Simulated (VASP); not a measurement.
Input of a VASP 6.6.1 run:

The input INCAR:

```
SYSTEM = RbBr
ALGO = Normal ; EDIFF = 1E-8
ENCUT = 520 ; GGA = PE
IBRION = 8 ; ISIF = 2
ISMEAR = 0 ; LASPH = .True.
LCHARG = .False. ; LEPSILON = .True.
LREAL = .False. ; LWAVE = .False.
NELM = 80 ; NSW = 1
PREC = Accurate ; SIGMA = 0.01
```

File KPOINTS:

```
k-points
0
Gamma
  6 6 6
  0 0 0
```

POSCAR

```
RbBr
1.0
    2.7545752711      1.5903547909      4.5007019038
   -2.7545752711      1.5903547909      4.5007019038
    0.0000000000     -3.1807095319      4.5007019214
Rb Br
1 1
Direct
    0.9994242295      0.9994242295      0.9994242295
    0.2493327705      0.2493327705      0.2493327705
```

Potentials or basis: VASP PAW PBE potentials, release 64 (Rb_sv, Br).

The run is started by

```sh
$ cat potpaw_PBE.64/Rb_sv/POTCAR potpaw_PBE.64/Br/POTCAR > POTCAR
$ mpirun -np 1 vasp_std > vasp.out
```

(1) Estimate the electronic dielectric tensor (diagonal).

(2) Predict the Born charges (mean of the diagonal).

(3) Estimate the highest phonon frequency at Γ, LO-TO splitting left out.

Results:

(1) 2.00.

(2) Rb +1.06; Br -1.06 e.

(3) 87 cm⁻¹.

Cost: the PBE phonon run behind this took 19 min on one MPI rank of Intel Xeon Platinum 8559C (Emerald Rapids). The host was shared with other jobs, which can slow a run.
